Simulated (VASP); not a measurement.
Set up this calculation in VASP 6.6.1, as the native input.

- Task: single point
- Functional: PBEsol
- Potentials or basis: VASP PAW PBE potentials, release 64 (Zn, Si, Al, O, H)
- Cutoff: 520 eV
- k mesh: 3 × 3 × 3
- Occupations: fermi-dirac, width 0.05 eV
- Spin: no spin polarisation
- Dipole correction: no
- Further INCAR settings: ALGO = Normal; EDIFF = 1e-06; NBANDS = 56

The structure of Al3Zn2SiHO8 (a cell with a defect) lies in POSCAR:

```
Al3Zn2SiHO8
1.0
    0.0000000000      4.0454030000      4.0454030000
    4.0454030000      0.0000000000      4.0454030000
    4.0454030000      4.0454030000      0.0000000000
Zn Si Al O H
2 1 3 8 1
Direct
    0.1154560000      0.1301500000      0.1309900000
    0.8739430000      0.8717050000      0.8747760000
    0.5097740000      0.5018610000      0.4919670000
    0.5046090000      0.4876640000      0.9900900000
    0.5049200000      0.9926820000      0.5017850000
    0.9898240000      0.5126620000      0.4924340000
    0.2700070000      0.2543620000      0.2610110000
    0.2733310000      0.2649180000      0.7040230000
    0.2698610000      0.7204160000      0.2559440000
    0.7190030000      0.2771930000      0.2580310000
    0.7344700000      0.7426270000      0.2819770000
    0.7326040000      0.7274530000      0.7389300000
    0.7267110000      0.2968630000      0.7461970000
    0.2970430000      0.7384120000      0.7361990000
    0.0882530000      0.1391680000      0.3801330000
```

These files were run (other wordings do the same):

INCAR

```
SYSTEM = Al3Zn2SiHO8
  ALGO = Normal
  EDIFF = 1E-6
  ENCUT = 520
  GGA = PS
  GGA_COMPAT = .FALSE.
  ISIF = 2
  ISMEAR = -1
  LASPH = .TRUE.
  LCHARG = .FALSE.
  LREAL = .FALSE.
  LWAVE = .FALSE.
  NBANDS = 56
  NELM = 120
  PREC = Accurate
  SIGMA = 0.05
```

KPOINTS

```
k-points
0
G
  3 3 3
  0 0 0
```

Potentials or basis: VASP PAW PBE potentials, release 64 (Zn, Si, Al, O, H).

Run with:

```bash
$ cat potpaw_PBE.64/Zn/POTCAR potpaw_PBE.64/Si/POTCAR potpaw_PBE.64/Al/POTCAR potpaw_PBE.64/O/POTCAR potpaw_PBE.64/H/POTCAR > POTCAR
$ mpirun -np 1 vasp_std > vasp.out
```

Results of the run:

```
Pressure               : 14.8 GPa
Largest force          : 6.577 eV/Å
Band gap on the k mesh : zero (bands 43 and 44 overlap by 0.61 eV)
```

Caveat: the k points lie up to 0.45 Å⁻¹ apart, too coarse for converged energies and pressures of a metal; the PAW data sets were made with another functional, which shifts forces and pressure a little.

Wall time 110 s on 1 thread of Intel Xeon 8481C (shared host), peak memory 0.38 GiB.
